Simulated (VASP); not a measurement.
Crystal: ScTiTe3.

```
Sc Ti Te
1.0
     4.91482    0.00000    0.00000
     0.00000    4.91482    0.00000
     0.00000    0.00000    4.91482
Sc Ti Te
1 1 3
Direct
  0.00000 0.00000 0.00000
  0.50000 0.50000 0.50000
  0.00000 0.50000 0.50000
  0.50000 0.00000 0.50000
  0.50000 0.50000 0.00000
```

The cell was generated, and may not be a known phase.

```yaml
Program: VASP 6.6.1
Task: relaxation of cell and atoms
Functional: PBE
Potentials_or_basis: VASP PAW PBE potentials, release 64 (Sc_sv, Ti_sv, Te)
Cutoff: 500 eV
k_mesh: 3 × 3 × 3
Occupations: gaussian, width 0.2 eV
Spin: no spin polarisation
```

At the start: pressure 20.8 GPa; volume 23.74 Å³/atom.

Q: Where does the relaxation end?

A: Over 3 steps the energy falls by 347.9 meV/atom and the volume is 30.13 Å³/atom (+26.9 %); space group Pm-3m (No. 221, to 0.1 Å) before and after.

Step by step:
| step | energy change (eV) | largest force (eV/Å) | pressure (GPa) | volume (Å³) |
| --- | --- | --- | --- | --- |
| 1 | 0.0000 | 0.0000 | 20.75 | 118.72 |
| 2 | -0.9998 | 0.0000 | -6.06 | 179.79 |
| 3 | -1.7395 | 0.0000 | 0.40 | 150.66 |

Final structure:
```
Sc Ti Te
1.0
     5.32102    0.00000    0.00000
     0.00000    5.32102    0.00000
     0.00000    0.00000    5.32102
Sc Ti Te
1 1 3
Direct
  0.00000 0.00000 0.00000
  0.50000 0.50000 0.50000
  0.00000 0.50000 0.50000
  0.50000 0.00000 0.50000
  0.50000 0.50000 0.00000
```

Caveat: the k points lie up to 0.39 Å⁻¹ apart in the final cell; the volume moved by over 15 % at a fixed basis, so the end points are rough; the highest band is partly filled, so the run has too few bands.

Cost: the PBE cell relaxation behind this (5 atoms in its input) needed 2.9 min of wall time on one MPI rank of Intel Xeon (Emerald Rapids). Launch command: `mpirun -np 1 vasp_std > vasp.out`. The host was shared, so the time is rough.
